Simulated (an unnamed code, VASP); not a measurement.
## One calculation of WC, two programs

```
W C
1.0
     2.90050    0.00000    0.00000
    -1.45025    2.51191    0.00000
     0.00000    0.00000    2.82900
W C
1 1
Direct
  0.00000 0.00000 0.00000
  0.66667 0.33333 0.50000
```

Alike in both runs: task relaxation of cell and atoms; functional LDA; k mesh 18 × 18 × 14; occupations gaussian, width 0.1 eV; no spin polarisation.

```csv
,VASP,unnamed code
version,VASP 6.6.1,unnamed code
potentials or method,"VASP PAW LDA potentials, release 64 (W_sv, C)","scalar-relativistic, plane waves, PAW"
plane-wave cutoff (eV),600,420
valence electrons in the cell,18,18
```

VASP gave:

| Property | Result |
| --- | --- |
| gap on the k mesh at the Fermi level, each at its own relaxed structure (eV) | none |
| relaxed volume (Å³/atom) | 10.19 |
| relaxed length of the cell vector where the two differ most in proportion (Å) | 2.818 |

Task: What did the unnamed code give for the same quantities?

Result: gap on the k mesh at the Fermi level, each at its own relaxed structure (eV): none; relaxed volume (Å³/atom): 10.13; relaxed length of the cell vector where the two differ most in proportion (Å): 2.813.

LDA's correlation is that of Perdew and Zunger in VASP and of Perdew and Wang (1992) in the unnamed code. A gap of «none» marks a metal or a gap that the smearing closes.

Spin-orbit coupling is off throughout.

Run times:

|  | VASP | unnamed code |
| --- | --- | --- |
| wall time | not given | 18 s |
| run on | 1 core | 1 thread |
| processor | Intel Xeon 6975P-C (Granite Rapids) | AMD EPYC 9R45 (Zen 5) |
| launch command | `mpirun -np 1 vasp_std > vasp.out` | `dft run input.yaml --threads 1 --pin off --max-ram 3072MiB --backend cpu --events-out ev --progress --plain --runs-dir out` |

Each time is that of a single run on a host shared with other jobs, which can slow it. The unnamed code's time covers its whole relaxation, of 6 steps. The unnamed code was a development build. These times show the scale of the cost.
